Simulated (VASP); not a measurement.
Crystal: ScAl2Sb2As.

```
Sc Al Sb As
1.0
     2.89551   -3.71068    0.00000
     2.89551    3.71068    0.00000
     0.00000    0.00000    6.03165
Sc Al Sb As
1 2 2 1
Direct
  0.00000 0.00000 0.50000
  0.64419 0.35581 0.50000
  0.35581 0.64419 0.50000
  0.00000 0.50000 0.00000
  0.50000 0.00000 0.00000
  0.00000 0.00000 0.00000
```

The cell was generated, and may not be a known phase.

- Program: VASP 6.6.1
- Task: relaxation of cell and atoms
- Functional: PBE
- Potentials or basis: VASP PAW PBE potentials, release 64 (Sc_sv, Al, Sb, As)
- Cutoff: 600 eV
- k mesh: 4 × 4 × 4
- Occupations: gaussian, width 0.1 eV
- Spin: no spin polarisation

At the start: pressure 24.3 GPa; volume 21.60 Å³/atom.

Where does the relaxation end?

Over 19 steps the energy falls by 872.0 meV/atom and the volume is 25.67 Å³/atom (+18.8 %); space group Cmmm (No. 65, to 0.1 Å) before and after.

Step by step:
| step | energy change (eV) | largest force (eV/Å) | pressure (GPa) | volume (Å³) |
| --- | --- | --- | --- | --- |
| 1 | 0.0000 | 3.4636 | 24.34 | 129.61 |
| 2 | -3.6420 | 0.0143 | -7.75 | 196.33 |
| 3 | -4.1838 | 0.1445 | -3.14 | 166.84 |
| 4 | -4.1957 | 0.1280 | -4.27 | 171.36 |
| 5 | -4.1971 | 0.1347 | -3.98 | 170.11 |
| 6 | -4.9571 | 0.2211 | -1.66 | 157.84 |
| 7 | -5.1323 | 0.4407 | 0.80 | 151.40 |
| 8 | -5.1362 | 0.4851 | 1.59 | 149.72 |
| 9 | -5.1374 | 0.4721 | 1.33 | 150.26 |
| 10 | -5.1814 | 0.3967 | 0.26 | 153.63 |
| 11 | -5.1835 | 0.3860 | 0.00 | 154.52 |
| 12 | -5.2019 | 0.2997 | -0.34 | 155.11 |
| 13 | -5.2137 | 0.1276 | -0.85 | 156.13 |
| 14 | -5.2238 | 0.0595 | -0.38 | 154.72 |
| 15 | -5.2269 | 0.0068 | 0.03 | 153.55 |
| 16 | -5.2302 | 0.0179 | 0.07 | 153.58 |
| 17 | -5.2316 | 0.0452 | 0.13 | 153.61 |
| 18 | -5.2317 | 0.0479 | 0.14 | 153.61 |
| 19 | -5.2320 | 0.0396 | -0.01 | 154.02 |

Final structure:
```
CELL_PARAMETERS angstrom
3.19935 -4.73727 0.00000
3.19935 4.73727 0.00000
0.00000 0.00000 5.08123
ATOMIC_POSITIONS crystal
Sc 0.00000 0.00000 0.50000
Al 0.64658 0.35342 0.50000
Al 0.35342 0.64658 0.50000
Sb 0.00000 0.50000 0.00000
Sb 0.50000 0.00000 0.00000
As 0.00000 0.00000 0.00000
```

Caveat: the volume moved by over 15 % at a fixed basis, so the end points are rough.

Run time: the PBE cell relaxation behind this (6 atoms in its input) needed 8.5 min (wall time) on one MPI rank of Intel Xeon 6975P-C (Granite Rapids). The command was `mpirun -np 1 vasp_std > vasp.out`. The host was shared with other jobs, which can slow a run.
